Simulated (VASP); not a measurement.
A run of VASP 6.6.1:

Contents of INCAR:

```
SYSTEM = CaF2
ALGO = Normal
EDIFF = 1E-6
ENCUT = 600
GGA = PE
GGA_COMPAT = .FALSE.
ISIF = 2
ISMEAR = 0
LASPH = .TRUE.
LCHARG = .FALSE.
LREAL = .FALSE.
LWAVE = .FALSE.
NBANDS = 19
NELM = 120
PREC = Accurate
SIGMA = 0.05
```

The input KPOINTS:

```
k-points
0
G
  8 8 8
  0 0 0
```

The input POSCAR:

```
CaF2
1.0
    0.0000000000      2.8405000000      2.5127500000
    2.8405000000      0.0000000000      2.5127500000
    2.8405000000      2.8405000000      0.0000000000
Ca F
1 2
Direct
    0.0000000000      0.0000000000      0.0000000000
    0.2500000000      0.2500000000      0.2500000000
    0.7500000000      0.7500000000      0.7500000000
```

Potentials or basis: VASP PAW PBE potentials, release 64 (Ca_sv, F).

Command:

```console
$ cat potpaw_PBE.64/Ca_sv/POTCAR potpaw_PBE.64/F/POTCAR > POTCAR
$ mpirun -np 1 vasp_std > vasp.out
```

Hardware: 1 thread of Intel Xeon 6455B, with other jobs on the host.

Problem. Estimate the wall time of this run.

Solution. It took 60 s on 1 thread of Intel Xeon 6455B (shared host), peak memory 0.21 GiB. Counts: scf iterations 13, k points 59.
